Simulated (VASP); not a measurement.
**Cd2TeO: single point with PBE**

The system is Cd2TeO.

```
CELL_PARAMETERS angstrom
3.48396 0.00000 0.00000
-1.74198 3.01720 0.00000
0.00000 0.00000 9.71263
ATOMIC_POSITIONS crystal
Cd 0.00000 0.00000 0.79660
Cd 0.00000 0.00000 0.20340
Te 0.00000 0.00000 0.50000
O 0.00000 0.00000 0.00000
```

The cell was generated, and may not be a known phase.

```json
{
 "Program": "VASP 6.6.1",
 "Task": "single point",
 "Functional": "PBE",
 "Potentials or basis": "VASP PAW PBE potentials, release 64 (Cd, Te, O)",
 "Cutoff": "600 eV",
 "k mesh": "5 × 5 × 2",
 "Occupations": "gaussian, width 0.15 eV",
 "Spin": "no spin polarisation"
}
```

| Property | Result |
| --- | --- |
| Pressure | 0.5 GPa |
| Largest force | 0.258 eV/Å |
| Band gap on the k mesh | zero (bands 18 and 19 overlap by 2.59 eV) |

Forces in eV/Å, atoms in the order of the input:
```
Cd   0.000  0.000 -0.258
Cd   0.000  0.000  0.258
Te   0.000  0.000  0.000
O    0.000  0.000  0.000
```

Stress tensor (GPa, compression positive):
```
-0.09  0.00  0.00
 0.00 -0.09  0.00
 0.00  0.00  1.80
```

Levels at points of the mesh, in eV from the Fermi level:
| k point | band 14 | band 15 | band 16 | band 17 | band 18 | band 19 | band 20 | band 21 | band 22 | band 23 |
| --- | --- | --- | --- | --- | --- | --- | --- | --- | --- | --- |
| (0.00, 0.00, 0.00) | -3.86 | -3.27 | -0.44 | -0.44 | 2.04 | 2.04 | 2.15 | 4.14 | 7.59 | 8.64 |
| (0.00, 0.00, 0.50) | -5.37 | -0.69 | -0.44 | -0.44 | -0.21 | 2.02 | 2.02 | 6.18 | 6.70 | 7.60 |

Wall time 63 s on 1 thread of Intel Xeon 8481C, on a shared host, peak memory 0.25 GiB.

Caveat: the k points lie up to 0.42 Å⁻¹ apart, too coarse for converged energies and pressures of a metal; spin-orbit coupling is left out, which moves the levels of the heavy elements.
